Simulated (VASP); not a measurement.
# TiC: single point with LDA

Crystal: TiC.

```xyz
2
Lattice="0.0000 2.1593 2.1377 2.1593 0.0000 2.1377 2.1593 2.1593 0.0000" Properties=species:S:1:pos:R:3 pbc="T T T"
Ti    0.0000    0.0000    0.0000
C     2.1593    2.1593    2.1377
```

```yaml
Program: VASP 6.6.1
Task: single point
Functional: LDA
Potentials_or_basis: VASP PAW LDA potentials, release 64 (Ti_sv, C)
Cutoff: 600 eV
k_mesh: 14 × 14 × 14
Occupations: fermi-dirac, width 0.05 eV
Spin: no spin polarisation
```

```
Pressure               : -7.5 GPa
Band gap on the k mesh : zero (bands 8 and 9 overlap by 1.16 eV)
```

Stress tensor (GPa, compression positive):
```
-8.84  0.00  0.00
 0.00 -8.84  0.00
 0.00  0.00 -4.75
```

Levels at points of the mesh, in eV from the Fermi level:
| k point | band 5 | band 6 | band 7 | band 8 | band 9 | band 10 | band 11 | band 12 |
| --- | --- | --- | --- | --- | --- | --- | --- | --- |
| (0.00, 0.00, 0.00) | -12.28 | 0.63 | 0.63 | 0.70 | 1.71 | 1.71 | 1.73 | 1.75 |
| (0.50, 0.00, 0.00) | -8.66 | -5.90 | -2.95 | -2.94 | 2.94 | 2.98 | 4.19 | 8.28 |
| (0.50, 0.50, 0.00) | -9.97 | -3.30 | -1.73 | -0.03 | -0.03 | 2.80 | 3.58 | 3.58 |
| (0.50, 0.00, 0.50) | -9.99 | -3.41 | -1.71 | 0.04 | 0.05 | 2.80 | 3.54 | 3.61 |

It took 80 s on 1 thread of Intel Xeon 8481C (shared host), peak memory 0.2 GiB.

Caveat: the cell stands under tension.
